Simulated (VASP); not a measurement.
Wanted: the native input for a VASP 6.6.1 run.

```yaml
Task: single point
Functional: PBE
Potentials_or_basis: VASP PAW PBE potentials, release 64 (Ti_sv, H)
Cutoff: 400 eV
k_mesh: 5 × 5 × 1
Occupations: gaussian, width 0.1 eV
Spin: no spin polarisation
Dipole_correction: yes
Further_INCAR_settings: ALGO = Normal; EDIFF = 1e-06; NBANDS = 84; NELMDL = -8
```

The structure of Ti12H lies in POSCAR:

```
Ti12H
1.0
    5.8150893848      0.0000000000      0.0000000000
    0.0000000000      5.8150893848      0.0000000000
    0.0000000000      0.0000000000     19.3059824399
Ti H
12 1
Direct
    0.2500000000      0.2500000000      0.2071896632
    0.2500000000      0.7500000000      0.2071896632
    0.7500000000      0.2500000000      0.2071896632
    0.7500000000      0.7500000000      0.2071896632
    0.0000000000      0.0000000000      0.3057583539
    0.0000000000      0.5000000000      0.3057583539
    0.5000000000      0.0000000000      0.3057583539
    0.5000000000      0.5000000000      0.3057583539
    0.2500000000      0.2500000000      0.4043297182
    0.2500000000      0.7500000000      0.4043297182
    0.7500000000      0.2500000000      0.4043297182
    0.7500000000      0.7500000000      0.4043297182
    0.4166666667      0.4166666667      0.4696404151
```

These files were run (other wordings do the same):

INCAR

```
ALGO = Normal ; DIPOL = 0.5 0.5 0.318
EDIFF = 1E-6 ; ENCUT = 400
GGA = PE ; GGA_COMPAT = F
IDIPOL = 3 ; ISIF = 2
ISMEAR = 0 ; LASPH = T
LCHARG = T ; LDIPOL = T
LELF = T ; LREAL = F
LVACPOTAV = T ; LVHAR = T
LWAVE = F ; NBANDS = 84
NELM = 120 ; NELMDL = -8
PREC = Accurate ; SIGMA = 0.1
```

KPOINTS

```
k-points
0
Gamma
  5 5 1
```

Potentials or basis: VASP PAW PBE potentials, release 64 (Ti_sv, H).

The run is started by

```console
$ cat potpaw_PBE.64/Ti_sv/POTCAR potpaw_PBE.64/H/POTCAR > POTCAR
$ mpirun -np 1 vasp_std > vasp.out
```

It gave:

```
Largest force          : 0.674 eV/Å
Band gap on the k mesh : zero (an odd number of electrons rules out a gap without spin polarisation)
```

Wall time 11 min on 1 thread of Intel(R) Xeon(R) 6975P-C (Granite Rapids) (shared host), peak memory 0.58 GiB.
